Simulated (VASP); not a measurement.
Write the native input for VASP 6.6.1 that does the following.

```yaml
Task: single point
Functional: PBE
Dispersion: D3(BJ)
Potentials_or_basis: VASP PAW PBE potentials, release 64 (Pt, S)
Cutoff: 400 eV
k_mesh: 9 × 9 × 1
Occupations: gaussian, width 0.05 eV
Spin: no spin polarisation
Dipole_correction: yes
Further_INCAR_settings: ALGO = Normal; EDIFF = 1e-06; NBANDS = 31; NELMDL = -8
```

The structure of PtS2 lies in POSCAR:

```
PtS2
1.0
    3.5412330581      0.0000000000      0.0000000000
   -1.7706165290      3.0667977890      0.0000000000
    0.0000000000      0.0000000000     22.4677902592
Pt S
2 4
Direct
    0.0000000000      0.0000000000      0.2555635200
    0.0000000000      0.0000000000      0.5201153545
    0.3333333333      0.6666666667      0.3108403207
    0.6666666667      0.3333333333      0.2002867193
    0.3333333333      0.6666666667      0.5753921552
    0.6666666667      0.3333333333      0.4648385537
```

This cell differs from its parent crystal: layers slid over each other.

One way to write it, as run:

INCAR

```
  PREC = Accurate
  ENCUT = 400
  EDIFF = 1E-6
  ISMEAR = 0
  SIGMA = 0.05
  LREAL = False
  LASPH = True
  NELM = 120
  ALGO = Normal
  ISIF = 2
  LWAVE = False
  LCHARG = True
  LDIPOL = True
  IDIPOL = 3
  DIPOL = 0.5 0.5 0.388
  GGA = PE
  IVDW = 12
  LELF = True
  LVHAR = True
  LVACPOTAV = True
  NBANDS = 31
  GGA_COMPAT = False
  NELMDL = -8
```

KPOINTS

```
regular mesh
0
Gamma
  9 9 1
```

Potentials or basis: VASP PAW PBE potentials, release 64 (Pt, S).

The run is started by

```bash
$ cat potpaw_PBE.64/Pt/POTCAR potpaw_PBE.64/S/POTCAR > POTCAR
$ mpirun -np 1 vasp_std > vasp.out
```

Results of the run:

| Item | Value |
| --- | --- |
| Largest force | 0.086 eV/Å |
| Band gap on the k mesh | 1.50 eV (least direct gap 1.62 eV) |
| Dispersion energy per atom | -0.315 eV |

Caveat: the cell differs from its parent crystal (layers slid over each other); spin-orbit coupling is left out, which moves the levels of the heavy elements.

Run time: 96 s on 1 thread of Intel Xeon 8481C, with other jobs on the host, peak memory 0.29 GiB.
